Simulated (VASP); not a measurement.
# WS2 (P6_3/mmc) in VASP: notebook

WS2 is run at these levels: PBEsol; tasks: single point, relaxation of cell and atoms.

All numbers are computed with VASP 6.6.1; they aren't measurements. Logs are shortened: lines on timing, memory, paths and dates and some standing lists are left out, and cuts for length are marked.

**1. The cell of the first run**

The structure is hexagonal, space group P6_3/mmc (No. 194). Conventional cell: a = 3.146 Å, b = 3.146 Å, c = 12.709 Å, α = 90.00°, β = 90.00°, γ = 120.00°. Within 3.2 Å of W (site symmetry -6m2) lie 6 S at 2.40 Å and 6 W at 3.15 Å. Within 3.2 Å of S (site symmetry 3m) lie 3 W at 2.40 Å and 7 S at 3.14 to 3.15 Å.

**2. Single point, PBEsol**

File INCAR:

```
  PREC = Accurate
  ENCUT = 520
  EDIFF = 1E-7
  ISMEAR = 0
  SIGMA = 0.02
  LREAL = False
  LASPH = True
  NELM = 100
  ALGO = Normal
  ISIF = 2
  LWAVE = False
  LCHARG = False
  GGA = PS
  NBANDS = 35
```

File KPOINTS:

```
regular mesh
0
Gamma
  12 12 2
```

File POSCAR:

```
WS2
1.0
    3.1459719265      0.0000000000      0.0000000000
   -1.5729859633      2.7244916079      0.0000000000
    0.0000000000      0.0000000000     12.7091581476
W S
2 4
Direct
    0.6666666667      0.3333333333      0.2500000000
    0.3333333333      0.6666666667      0.7500000000
    0.6666666667      0.3333333333      0.6266567455
    0.3333333333      0.6666666667      0.3733432545
    0.6666666667      0.3333333333      0.8733432545
    0.3333333333      0.6666666667      0.1266567455
```

Potentials or basis: VASP PAW PBE potentials, release 64 (W_sv, S).

Run with:

```console
> cat potpaw_PBE.64/W_sv/POTCAR potpaw_PBE.64/S/POTCAR > POTCAR
> mpirun -np 1 vasp_std > vasp.out
```

OUTCAR:

```text
PREC = Accurate
   ENCUT = 520
   EDIFF = 1E-7
   ISMEAR = 0
   LREAL = False
   LASPH = True
   NELM = 100
   ISIF = 2
   GGA = PS

 ion  position               nearest neighbor table
   1  0.667  0.333  0.250-   4 2.40   6 2.40   4 2.40   6 2.40   4 2.40   6 2.40
   2  0.333  0.667  0.750-   3 2.40   5 2.40   3 2.40   5 2.40   3 2.40   5 2.40
   3  0.667  0.333  0.627-   2 2.40   2 2.40   2 2.40
   4  0.333  0.667  0.373-   1 2.40   1 2.40   1 2.40
   5  0.667  0.333  0.873-   2 2.40   2 2.40   2 2.40
   6  0.333  0.667  0.127-   1 2.40   1 2.40   1 2.40

  LATTYP: Found a hexagonal cell.
 ALAT       =     3.1459719265
 C/A-ratio  =     4.0398193132

  Lattice vectors:

 A1 = (   3.1459719265,   0.0000000000,   0.0000000000)
 A2 = (  -1.5729859633,   2.7244916079,   0.0000000000)
 A3 = (   0.0000000000,   0.0000000000,  12.7091581476)

Analysis of symmetry for initial positions (statically):
=====================================================================
 Subroutine PRICEL returns:
 Original cell was already a primitive cell.

 Routine SETGRP: Setting up the symmetry group for a
 hexagonal supercell.

 Subroutine GETGRP returns: Found 24 space group operations
 (whereof 12 operations were pure point group operations)
 out of a pool of 24 trial point group operations.

The static configuration has the point symmetry D_3d.
 The point group associated with its full space group is D_6h.

Analysis of symmetry for dynamics (positions and initial velocities):
=====================================================================
 Subroutine PRICEL returns:
 Original cell was already a primitive cell.

 Routine SETGRP: Setting up the symmetry group for a
 hexagonal supercell.

 Subroutine GETGRP returns: Found 24 space group operations
 (whereof 12 operations were pure point group operations)
 out of a pool of 24 trial point group operations.

The dynamic configuration has the point symmetry D_3d.
 The point group associated with its full space group is D_6h.

 Subroutine INISYM returns: Found 24 space group operations
 (whereof 12 operations are pure point group operations),
 and found     1 'primitive' translations

----------------------------------------------------------------------------------------

                                     Primitive cell

  volume of cell :     108.9324

  direct lattice vectors                    reciprocal lattice vectors
     3.145971927  0.000000000  0.000000000     0.317866791  0.183520477  0.000000000
    -1.572985963  2.724491608  0.000000000     0.000000000  0.367040954  0.000000000
     0.000000000  0.000000000 12.709158148     0.000000000  0.000000000  0.078683418

  length of vectors
     3.145971927  3.145971926 12.709158148     0.367040954  0.367040954  0.078683418

  position of ions in fractional coordinates (direct lattice)
     0.666666667  0.333333333  0.250000000
     0.333333333  0.666666667  0.750000000
     0.666666667  0.333333333  0.626656746
     0.333333333  0.666666667  0.373343254
     0.666666667  0.333333333  0.873343254
     0.333333333  0.666666667  0.126656746

  ion indices of the primitive-cell ions
   primitive index   ion index
                 1           1
                 2           2
                 3           3
                 4           4
                 5           5
                 6           6

----------------------------------------------------------------------------------------

 KPOINTS: regular mesh

Automatic generation of k-mesh.
 Grid dimensions read from file:
 generate k-points for:   12   12    2

 Generating k-lattice:

  Cartesian coordinates                     Fractional coordinates (reciprocal lattice)
     0.026488899  0.015293373  0.000000000     0.083333333  0.000000000  0.000000000
     0.000000000  0.030586746  0.000000000     0.000000000  0.083333333  0.000000000
     0.000000000  0.000000000  0.039341709     0.000000000  0.000000000  0.500000000

  Length of vectors
     0.030586746  0.030586746  0.039341709

  Shift w.r.t. Gamma in fractional coordinates (k-lattice)
     0.000000000  0.000000000  0.000000000

 Subroutine IBZKPT returns following result:
 ===========================================

 Found     38 irreducible k-points:

 Following reciprocal coordinates:
            Coordinates               Weight
  0.000000  0.000000  0.000000      1.000000
  0.083333  0.000000  0.000000      6.000000
  0.166667  0.000000  0.000000      6.000000
  0.250000  0.000000  0.000000      6.000000
  0.333333  0.000000  0.000000      6.000000
  0.416667  0.000000  0.000000      6.000000
[... 16 lines left out ...]
  0.250000  0.000000  0.500000      6.000000
  0.333333  0.000000  0.500000      6.000000
 [... further k-points ...]
   k-points           NKPTS =     38   k-points in BZ     NKDIM =     38   number of bands    NBANDS=     35
   number of dos      NEDOS =    301   number of ions     NIONS =      6
   total plane-waves  NPLWV =  55296
   dimension x,y,z NGX =    24 NGY =   24 NGZ =   96
   dimension x,y,z NGXF=    48 NGYF=   48 NGZF=  192
   ions per type =               2   4
   NGX,Y,Z   is equivalent  to a cutoff of  12.68, 12.68, 12.56 a.u.
   NGXF,Y,Z  is equivalent  to a cutoff of  25.37, 25.37, 25.12 a.u.
 SYSTEM =  unknown system
   PREC   = accura    normal or accurate (medium, high low for compatibility)
   ISTART =      0    job   : 0-new  1-cont  2-samecut
   ICHARG =      2    charge: 1-file 2-atom 10-const
   ISPIN  =      1    spin polarized calculation?
   LNONCOLLINEAR =      F non collinear calculations
   LSORBIT =      F    spin-orbit coupling
   LASPH  =      T    aspherical Exc in radial PAW
   ENCUT  =  520.0 eV  38.22 Ry    6.18 a.u.   5.85  5.85 23.63*2*pi/ulx,y,z
   NELM   =    100;   NELMIN=  2; NELMDL= -5     # of ELM steps
   EDIFF  = 0.1E-06   stopping-criterion for ELM
   LREAL  =      F    real-space projection
   EDIFFG = 0.1E-05   stopping-criterion for IOM
   NSW    =      0    number of steps for IOM
   IBRION =     -1    ionic relax: 0-MD 1-quasi-New 2-CG
   NFREE  =      0    steps in history (QN), initial steepest desc. (CG)
   ISIF   =      2    stress and relaxation
   ISYM   =      2    0-nonsym 1-usesym 2-fastsym
   POTIM  = 0.5000    time-step for ionic-motion
   TEBEG  =    0.0;   TEEND  =   0.0 temperature during run
   PSTRESS=    0.0 pullay stress
   NELECT =      52.0000    total number of electrons
   NUPDOWN=      -1.0000    fix difference up-down
   EMIN   =  10.00;   EMAX   =-10.00  energy-range for DOS
   EFERMI =   0.00;   METHOD = LEGACY
   ISMEAR =     0;   SIGMA  =   0.02  broadening in eV -4-tet -1-fermi 0-gaus
   EFERMI_NEDOS =   21; number of points for ismear=-14 and -15
   IALGO  =     38    algorithm
   IMIX   =      4    mixing-type and parameters
     AMIX     =   0.40;   BMIX     =  1.00
     AMIX_MAG =   1.60;   BMIX_MAG =  1.00
  volume/ion in A,a.u.               =      18.16       122.52
  Fermi-wavevector in a.u.,A,eV,Ry     =   1.279451  2.417811 22.272659  1.636994
  Thomas-Fermi vector in A             =   2.411935
   LORBIT       =      0    0 simple, 1 ext, 2 COOP (PROOUT), +10 PAW based schemes
   GGA     = PS    functional components
   LHFCALC =     F    Hartree Fock is set to
   AEXX    =    0.0000 exact exchange contribution
   IVDW    =     0    specifies the selected vdW correction
   LEPSILON=     F    determine dielectric tensor
   LRPA    =     F    only Hartree local field effects (RPA)
 non-spin polarized calculation
 Gauss-broadening in eV      SIGMA  =   0.02
  energy-cutoff  :      520.00
  volume of cell :      108.93
 maximum number of plane-waves:      2962
 NGX is ok and might be reduce to    24
   NGX = 11   NGY = 11   NGZ = 47

 number of electron      51.9999989 magnetization

 Free energy of the ion-electron system (eV)
  ---------------------------------------------------
  ext. energy  EPLUGINS =         0.00000000
  ---------------------------------------------------
  free energy    TOTEN  =       -50.55401499 eV

  energy without entropy =      -50.55401499  energy(sigma->0) =      -50.55401499

 E-fermi :   7.1413     XC(G=0): -10.9346

 val. band max:        6.9497882012   @ k =   0.0000   0.0000   0.0000
 cond. band min:       8.0705323848   @ k =   0.1667   0.1667   0.0000
 fundamental gap:      1.1207441836
 Fermi energy:         7.1413410201

 k-point     1 :       0.0000    0.0000    0.0000
  band No.  band energies     occupation
      1     -67.4666      2.00000
      2     -67.4666      2.00000
      3     -31.7448      2.00000
      4     -31.7448      2.00000
      5     -31.5505      2.00000
      6     -31.5505      2.00000
[... 27 lines left out ...]
     34       9.6549      0.00000
     35      11.8101      0.00000

 k-point     2 :       0.0833    0.0000    0.0000
  band No.  band energies     occupation
      1     -67.4653      2.00000
      2     -67.4652      2.00000
      3     -31.7401      2.00000
      4     -31.7400      2.00000
      5     -31.5767      2.00000
      6     -31.5767      2.00000
[... 27 lines left out ...]
     34       9.6631      0.00000
     35      12.3675      0.00000

 k-point     3 :       0.1667    0.0000    0.0000
  band No.  band energies     occupation
      1     -67.4616      2.00000
      2     -67.4616      2.00000
      3     -31.7271      2.00000
      4     -31.7271      2.00000
      5     -31.6475      2.00000
      6     -31.6475      2.00000
[... 27 lines left out ...]
     34      10.2003      0.00000
     35      13.4175      0.00000
[... 723 lines left out ...]
 k-point    23 :       0.2500    0.0000    0.5000
  band No.  band energies     occupation
      1     -67.4566      2.00000
      2     -67.4566      2.00000
      3     -31.7429      2.00000
      4     -31.7429      2.00000
      5     -31.7094      2.00000
      6     -31.7094      2.00000
[... 27 lines left out ...]
     34      10.6748      0.00000
     35      13.7291      0.00000

 k-point    24 :       0.3333    0.0000    0.5000
  band No.  band energies     occupation
      1     -67.4516      2.00000
      2     -67.4516      2.00000
      3     -31.8368      2.00000
      4     -31.8368      2.00000
      5     -31.6916      2.00000
      6     -31.6916      2.00000
[... 27 lines left out ...]
     34      11.0374      0.00000
     35      13.0319      0.00000

 [... further k-points ...]

------------------------ aborting loop because EDIFF is reached ----------------------------------------

  FORCE on cell =-STRESS in cart. coord.  units (eV):
  Direction    XX          YY          ZZ          XY          YZ          ZX
  --------------------------------------------------------------------------------------
  -------------------------------------------------------------------------------------
  Total        0.0842331      0.0842331      0.0922068     -0.0000000      0.0000000      0.0000000
  in kB        1.2389004      1.2389004      1.3561767     -0.0000000      0.0000000      0.0000000
  external PRESSURE =       1.2779925 kB  Pullay stress =       0.0000000 kB

 VOLUME and BASIS-vectors are now :
 -----------------------------------------------------------------------------
  energy-cutoff  :      520.00
  volume of cell :      108.93
      direct lattice vectors                 reciprocal lattice vectors
     3.145971927  0.000000000  0.000000000     0.317866791  0.183520477  0.000000000
    -1.572985963  2.724491608  0.000000000     0.000000000  0.367040954  0.000000000
     0.000000000  0.000000000 12.709158148     0.000000000  0.000000000  0.078683418

 POSITION                                       TOTAL-FORCE (eV/Angst)
 -----------------------------------------------------------------------------------
      1.57299      0.90816      3.17729         0.000000      0.000000     -0.000000
     -0.00000      1.81633      9.53187         0.000000     -0.000000     -0.000000
      1.57299      0.90816      7.96428         0.000000      0.000000     -0.022840
     -0.00000      1.81633      4.74488        -0.000000      0.000000      0.022840
      1.57299      0.90816     11.09946        -0.000000     -0.000000      0.022840
     -0.00000      1.81633      1.60970        -0.000000      0.000000     -0.022840
 -----------------------------------------------------------------------------------
    total drift:                               -0.000000      0.000000     -0.000000

  FREE ENERGIE OF THE ION-ELECTRON SYSTEM (eV)
  ---------------------------------------------------
  free  energy   TOTEN  =       -50.5540149889 eV

  energy  without entropy=      -50.5540149889  energy(sigma->0) =      -50.55401499
```

It took 72 s on 1 thread of AMD EPYC 9R45 (Zen 5), shared host; peak memory 0.25 GiB.

Results:

* Free energy: -50.5540 eV
* Pressure: 0.1 GPa
* Largest force: 0.023 eV/Å
* Band gap on the k mesh: 1.12 eV (least direct gap 1.87 eV)

Forces in eV/Å, atoms in the order of the input:
```
W    0.000  0.000  0.000
W    0.000  0.000  0.000
S    0.000  0.000 -0.023
S    0.000  0.000  0.023
S    0.000  0.000  0.023
S    0.000  0.000 -0.023
```

Caveat: the PAW data sets were made with another functional, which shifts forces and pressure a little; spin-orbit coupling is left out, which moves the levels of the heavy elements; this functional lacks dispersion, which binds layers or chains, so the pressure and a relaxed spacing across them are unreliable. A k mesh can miss the band edges.

(Part 1 of 2 ends here.)
